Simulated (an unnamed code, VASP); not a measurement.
# Zr7Cl: VASP beside the unnamed code

```
CELL_PARAMETERS angstrom
-3.35200 3.35200 3.35200
3.35200 -3.35200 3.35200
3.35200 3.35200 -3.35200
ATOMIC_POSITIONS crystal
Zr 0.00000 0.50000 0.50000
Zr 0.50000 0.50000 0.00000
Zr 0.50000 0.00000 0.50000
Zr 0.00000 0.00000 0.50000
Zr 0.00000 0.50000 0.00000
Zr 0.50000 0.00000 0.00000
Zr 0.50000 0.50000 0.50000
Cl 0.00000 0.00000 0.00000
```

Change from the starting cell: species swapped into the Fe7Co type (Im-3m, No. 229).

Alike in both runs: task relaxation of cell and atoms; functional PBE; k mesh 4 × 4 × 4; occupations gaussian, width 0.1 eV; no spin polarisation.

```csv
,VASP,unnamed code
version,VASP 6.6.1,unnamed code
potentials or method,"VASP PAW PBE potentials, release 64 (Zr_sv, Cl), cutoff 600 eV","scalar-relativistic, plane waves, PAW"
valence electrons in the cell,91,91
```

|  | VASP | unnamed code | unnamed code less VASP |
| --- | --- | --- | --- |
| gap on the k mesh at the Fermi level, each at its own relaxed structure (eV) | none | none | - |
| relaxed volume (Å³/atom) | 22.44 | 22.44 | +0.004 |
| relaxed cell length with the largest relative difference (Å) | 6.155 | 6.155 | +0.0004 |

A gap of «none» marks a metal or a gap that the smearing closes.

Noted on VASP's run: the volume moved by over 15 %.

Run times:

- unnamed code: 22 s of wall time on 1 thread of an Arm Neoverse V2, started by `dft run input.yaml --threads 1 --pin off --max-ram 2048MiB --backend cpu --events-out ev --progress --plain --runs-dir out`.

Each run was timed once on a host shared with other jobs, which can slow it. The unnamed code's time covers its whole relaxation, of 5 steps. The unnamed code was a development build. These times show the scale of the cost.
